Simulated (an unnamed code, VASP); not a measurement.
Cu: VASP beside the unnamed code

```xyz
1
Lattice="-1.4428 1.4428 1.3761 1.4428 -1.4428 1.3761 1.4428 1.4428 -1.3761" Properties=species:S:1:pos:R:3 pbc="T T T"
Cu    0.0000    0.0000    0.0000
```

Alike in both runs: task relaxation of cell and atoms; functional r2SCAN; k mesh 20 × 20 × 20; occupations gaussian, width 0.1 eV; no spin polarisation.

|  | VASP | unnamed code |
| --- | --- | --- |
| version | VASP 6.6.1 | unnamed code |
| potentials or method | VASP PAW PBE potentials, release 64 (Cu) | scalar-relativistic, plane waves, PAW |
| plane-wave cutoff (eV) | 600 | 500 |
| valence electrons in the cell | 11 | 19 |

|  | VASP | unnamed code | unnamed code less VASP |
| --- | --- | --- | --- |
| gap on the k mesh at the Fermi level, each at its own relaxed structure (eV) | none | none | - |
| relaxed volume (Å³/atom) | 11.53 | 11.48 | -0.052 |
| relaxed length of the cell vector where the two differ most in proportion (Å) | 2.467 | 2.463 | -0.0035 |

VASP's potentials were made for PBE, not for r2SCAN. A gap of «none» marks a metal or a gap that the smearing closes. VASP's potentials hold 11 valence electrons a cell and the unnamed code's 19, so a difference there can come from the potentials and not from the codes.

Time and hardware:

|  | VASP | unnamed code |
| --- | --- | --- |
| wall time | not given | 133 s |
| run on | 1 core | 1 thread |
| processor | virtual AMD Turin | AMD EPYC (Zen 3) |
| launch command | `mpirun -np 1 vasp_std > vasp.out` | `dft run input.yaml --threads 1 --pin off --max-ram 2560MiB --backend cpu --events-out ev --progress --plain --runs-dir out` |

Each time is that of a single run on a shared host, so it is rough. The unnamed code's time covers its whole relaxation, of 5 steps. The unnamed code was a development build. These times show the scale of the cost.
